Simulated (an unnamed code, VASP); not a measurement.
## One calculation of ZrSeS, two programs

Contents of INCAR:

```
SYSTEM = ZrSeS
PREC = Accurate ; ENCUT = 400
EDIFF = 1E-6 ; ISMEAR = 0
SIGMA = 0.05 ; LREAL = .FALSE.
LASPH = .TRUE. ; NELM = 120
ALGO = Normal ; ISIF = 2
LWAVE = .FALSE. ; LCHARG = .TRUE.
LDIPOL = .TRUE. ; IDIPOL = 3
DIPOL = 0.5 0.5 0.257 ; GGA = PE
IVDW = 12 ; LELF = .TRUE.
LVHAR = .TRUE. ; LVACPOTAV = .TRUE.
NBANDS = 19 ; GGA_COMPAT = .FALSE.
NELMDL = -8
```

File KPOINTS:

```
regular mesh
0
G
  9 9 1
  0 0 0
```

Contents of POSCAR:

```
ZrSeS
1.0
    3.7015345716      0.0000000000      0.0000000000
   -1.8507672858      3.2056229720      0.0000000000
    0.0000000000      0.0000000000     23.5961118018
Zr S Se
1 1 1
Direct
    0.0000000000      0.0000000000      0.2605226800
    0.3333333333      0.6666666667      0.3198855796
    0.6666666667      0.3333333333      0.1907093863
```

Input for the unnamed code:

```yaml
crystal:
  lattice:
    - [3.7015345716, 0.0, 0.0]
    - [-1.8507672858, 3.205622972, 0.0]
    - [0.0, 0.0, 23.5961118018]
  atoms:
    - { symbol: Zr, position: [0.0, 0.0, 0.26052268] }
    - { symbol: S, position: [0.3333333333, 0.6666666667, 0.3198855796] }
    - { symbol: Se, position: [0.6666666667, 0.3333333333, 0.1907093863] }
basis:
  ecutwfc: 420
kpoints:
  mp_grid: { grid: [9, 9, 1] }
hamiltonian:
  xc: pbe
  dispersion: d3bj
scf:
  occupations: { method: gaussian, width: 0.05 }
output:
  forces: true
  eigenvalues: true
efield:
  axis: 3
  dipole_correction: true
  ramp_width: 0.04
```

Alike in both runs: task single point; functional PBE; dispersion D3(BJ); k mesh 9 × 9 × 1; occupations gaussian, width 0.05 eV; no spin polarisation.

```csv
,VASP,unnamed code
version,VASP 6.6.1,unnamed code
potentials or method,"VASP PAW PBE potentials, release 64 (Zr_sv, S, Se)","scalar-relativistic, plane waves, PAW"
plane-wave cutoff (eV),400,420
valence electrons in the cell,24,34
```

The unnamed code gave:

* gap on the k mesh at the Fermi level (eV): 0.65
* least direct gap on the mesh (eV): 1.24
* rms of the force components (eV/Å): 0.001

Question: Estimate VASP's values.

Answer: gap on the k mesh at the Fermi level (eV): 0.64; least direct gap on the mesh (eV): 1.24; rms of the force components (eV/Å): 0.008.

Atom by atom the forces differ by 0.008 eV/Å (rms over components). VASP's potentials hold 24 valence electrons a cell and the unnamed code's 34, so a difference there can come from the potentials and not from the codes.

Time and hardware:

|  | unnamed code | VASP |
| --- | --- | --- |
| wall time | 6.3 s | not given |
| run on | 1 thread | 1 core |
| processor | Arm Neoverse V2 | Intel Xeon 8481C |
| launch command | `dft run input.yaml --threads 1 --pin off --max-ram 3072MiB --backend cpu --events-out ev --progress --plain --runs-dir out` | `mpirun -np 1 vasp_std > vasp.out` |

Each time is that of a single run on a host shared with other jobs, which can slow it. A time includes anything else that the run computed. The unnamed code was a development build. These times show the scale of the cost.
